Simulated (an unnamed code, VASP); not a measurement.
# ZnH5: VASP beside the unnamed code

The input INCAR:

```
SYSTEM = ZnH5
PREC     = Accurate       ! precision mode
ENCUT    = 600            ! plane-wave cutoff, eV
EDIFF    = 1E-6           ! SCF threshold, eV
ISMEAR   = 0              ! smearing method
SIGMA    = 0.1            ! smearing width, eV
LREAL    = .False.        ! projectors in reciprocal space
LASPH    = .True.         ! aspherical terms in the spheres
NELM     = 100            ! most SCF steps
ALGO     = Normal         ! electronic algorithm
ISIF     = 3              ! what is computed and relaxed
LWAVE    = .False.        ! write WAVECAR
LCHARG   = .False.        ! write CHGCAR
GGA      = PE             ! functional
IBRION   = 2              ! ionic algorithm
NSW      = 90             ! ionic steps
EDIFFG   = -0.04          ! ionic threshold
```

File KPOINTS:

```
regular mesh
0
Gamma
  6 6 6
  0 0 0
```

Contents of POSCAR:

```
ZnH5
1.0
   -2.2742041800      2.2742041800      2.3954259700
    2.2742041800     -2.2742041800      2.3954259700
    2.2742041800      2.2742041800     -2.3954259700
Zn H
1 5
Direct
    0.5000000000      0.5000000000      0.0000000000
    0.0000000000      0.7081557800      0.7081557800
    0.0000000000      0.2918442200      0.2918442200
    0.2918442200      0.0000000000      0.2918442200
    0.7081557800      0.0000000000      0.7081557800
    0.0000000000      0.0000000000      0.0000000000
```

Input for the unnamed code:

```yaml
crystal:
  lattice:
    - [-2.27420418, 2.27420418, 2.39542597]
    - [2.27420418, -2.27420418, 2.39542597]
    - [2.27420418, 2.27420418, -2.39542597]
  atoms:
    - { symbol: Zn, position: [0.5, 0.5, 0.0] }
    - { symbol: H, position: [0.0, 0.70815578, 0.70815578] }
    - { symbol: H, position: [0.0, 0.29184422, 0.29184422] }
    - { symbol: H, position: [0.29184422, 0.0, 0.29184422] }
    - { symbol: H, position: [0.70815578, 0.0, 0.70815578] }
    - { symbol: H, position: [0.0, 0.0, 0.0] }
basis:
  ecutwfc: 420
kpoints:
  mp_grid: { grid: [6, 6, 6] }
hamiltonian:
  xc: pbe
scf:
  occupations: { method: gaussian, width: 0.1 }
  lower_state_search: "off"
output:
  forces: true
  stress: true
  eigenvalues: true
relax:
  adjacent_minimum: "off"
  f_tol: 0.04
  max_steps: 70
  cell: { stress_tol: 0.4 }
```

Alike in both runs: task relaxation of cell and atoms; functional PBE; k mesh 6 × 6 × 6; occupations gaussian, width 0.1 eV; no spin polarisation.

```csv
,VASP,unnamed code
version,VASP 6.6.1,unnamed code
potentials or method,"VASP PAW PBE potentials, release 64 (Zn, H)","scalar-relativistic, plane waves, PAW"
plane-wave cutoff (eV),600,420
valence electrons in the cell,17,17
```

VASP gave:

```
gap on the k mesh at the Fermi level, each at its own relaxed structure (eV)  : none
relaxed volume (Å³/atom)                                                      : 11.73
relaxed length of the cell vector where the two differ most in proportion (Å) : 4.624
```

Question: Which values does the unnamed code return?

Answer: gap on the k mesh at the Fermi level, each at its own relaxed structure (eV): none; relaxed volume (Å³/atom): 15.05; relaxed length of the cell vector where the two differ most in proportion (Å): 5.127.

A gap of «none» marks a metal or a gap that the smearing closes. One of these differences is far larger than is usual between the two programs; its cause wasn't traced.

Noted on VASP's run: the volume moved by over 15 %.

Time and hardware:

- unnamed code: 100 s of wall time on 1 thread of an Arm Neoverse N1, started by `dft run input.yaml --threads 1 --pin off --max-ram 2560MiB --backend cpu --events-out ev --progress --plain --runs-dir out`.

Each time is that of a single run on a shared host, so it is rough. The unnamed code's time covers its whole relaxation, of 26 steps. The unnamed code was a development build.
